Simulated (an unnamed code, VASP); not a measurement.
## Y2AlN3 in VASP and in the unnamed code

```xyz
6
Lattice="5.5828 0.0000 0.0000 -2.7914 4.8348 0.0000 0.0000 0.0000 3.2066" Properties=species:S:1:pos:R:3 pbc="T T T"
Y     0.0000    3.2232    0.2533
Y     2.7914    1.6116    2.9533
Al    0.0000    0.0000    1.6033
N     1.8545    0.0000    1.6033
N    -0.9272    1.6060    1.6033
N     1.8641    3.2288    1.6033
```

Alike in both runs: functional PBE; k mesh 6 × 6 × 8; occupations gaussian, width 0.02 eV; no spin polarisation.

The unnamed code relaxed the structure, and its values are those at the end. VASP's run is a single point on that final structure, the one shown.

|  | VASP | unnamed code |
| --- | --- | --- |
| version | VASP 6.6.1 | unnamed code |
| potentials or method | VASP PAW PBE potentials, release 64 (Y_sv, Al, N) | scalar-relativistic, plane waves, PAW |
| plane-wave cutoff (eV) | 520 | 420 |
| valence electrons in the cell | 40 | 40 |

|  | VASP | unnamed code | unnamed code less VASP |
| --- | --- | --- | --- |
| gap on the k mesh at the Fermi level (eV) | 1.71 | 1.73 | +0.011 |
| least direct gap on the mesh (eV) | 1.92 | 1.93 | +0.008 |
| pressure (GPa) | -0.2 | 0.0 | +0.15 |

Cost of the runs:

|  | VASP | unnamed code |
| --- | --- | --- |
| wall time | not given | 63 s |
| run on | 1 core | 1 thread |
| processor | Intel Xeon 8259CL | Intel Xeon Platinum 8488C (Sapphire Rapids) |
| launch command | `mpirun -np 1 vasp_std > vasp.out` | `dft run input.yaml --threads 1 --pin off --max-ram 2560MiB --backend cpu --events-out ev --progress --plain --runs-dir out` |

Each time is that of a single run on a shared host, so it is rough. The unnamed code's time covers its whole relaxation, of 7 steps. The unnamed code was a development build.
